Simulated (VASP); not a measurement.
Ta5Si:

```
Ta Si
1.0
    -3.10000    3.10000    2.50000
     3.10000   -3.10000    2.50000
     3.10000    3.10000   -2.50000
Ta Si
5 1
Direct
  0.50000 0.50000 0.00000
  0.91000 0.41000 0.82000
  0.41000 0.59000 0.50000
  0.59000 0.09000 0.18000
  0.09000 0.91000 0.50000
  0.00000 0.00000 0.00000
```

| Quantity | Value |
| --- | --- |
| Program | VASP 6.6.1 |
| Task | relaxation of cell and atoms |
| Functional | PBE |
| Potentials or basis | VASP PAW PBE potentials, release 64 (Ta_pv, Si) |
| Cutoff | 600 eV |
| k mesh | 4 × 4 × 4 |
| Occupations | gaussian, width 0.2 eV |
| Spin | no spin polarisation |

At the start: pressure 26.0 GPa; volume 16.02 Å³/atom.

Q: Where does the relaxation end?

A: Over 4 steps the energy falls by 139.5 meV/atom and the volume is 17.90 Å³/atom (+11.8 %); space group I422 (No. 97, to 0.1 Å) before and after.

Step by step:
```
step  energy change (eV)  largest force (eV/Å)  pressure (GPa)  volume (Å³)
   1              0.0000                0.2398           25.98        96.10
   2              2.3933                0.2985          -28.21       136.90
   3             -0.8316                0.0652           -1.80       108.28
   4             -0.8372                0.0503           -0.27       107.39
```

Final structure:
```
Ta Si
1.0
    -3.20800    3.20800    2.60883
     3.20800   -3.20800    2.60883
     3.20800    3.20800   -2.60883
Ta Si
5 1
Cartesian
  0.0000 0.0000 2.6088
  1.0234 4.2314 1.3044
  2.1846 1.0234 1.3044
  -1.0234 2.1846 1.3044
  4.2314 -1.0234 1.3044
  0.0000 0.0000 0.0000
```

Caveat: the k points lie up to 0.39 Å⁻¹ apart in the final cell, too coarse for converged energies and pressures of a metal; the relaxation stopped at a loose force limit of 0.08 eV/Å, so its end isn't a converged minimum.

Time and hardware: the PBE cell relaxation behind this (6 atoms in its input) took 1.7 min of wall time on one MPI rank of Intel Xeon 6975P-C (Granite Rapids). Command: `mpirun -np 1 vasp_std > vasp.out`. The host was shared with other jobs, which can slow a run.
